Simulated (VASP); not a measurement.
Input of a VASP 6.6.1 run:

File INCAR:

```
  PREC = Accurate
  ENCUT = 520
  EDIFF = 1E-6
  ISMEAR = -1
  SIGMA = 0.1
  LREAL = False
  LASPH = True
  NELM = 80
  ALGO = Normal
  ISIF = 2
  LWAVE = False
  LCHARG = True
  GGA = PE
  LELF = True
  LVHAR = True
  NBANDS = 19
```

Contents of KPOINTS:

```
regular mesh
0
Gamma
  24 24 12
```

Contents of POSCAR:

```
Cr
1.0
    2.4558865394      0.0000000000      0.0000000000
   -1.2279432697      2.1268601319      0.0000000000
    0.0000000000      0.0000000000      4.3849609816
Cr
2
Direct
    0.3333333333      0.6666666667      0.2500000000
    0.6666666667      0.3333333333      0.7500000000
```

Potentials or basis: VASP PAW PBE potentials, release 64 (Cr_pv).

Command:

```console
$ cat potpaw_PBE.64/Cr_pv/POTCAR > POTCAR
$ mpirun -np 1 vasp_std > vasp.out
```

(1) What does it give for the band gap on the k mesh?

(2) Predict the pressure.

## Answers

(1) zero (bands 12 and 13 overlap by 1.36 eV).

(2) 10.0 GPa.

Caveat: the cell stands under pressure; the run has no spin polarisation.

The PBE single point behind this (2 atoms in its input) needed 3.8 min of wall time on one MPI rank of Intel Xeon 8259CL. The host was shared, so the time is rough.
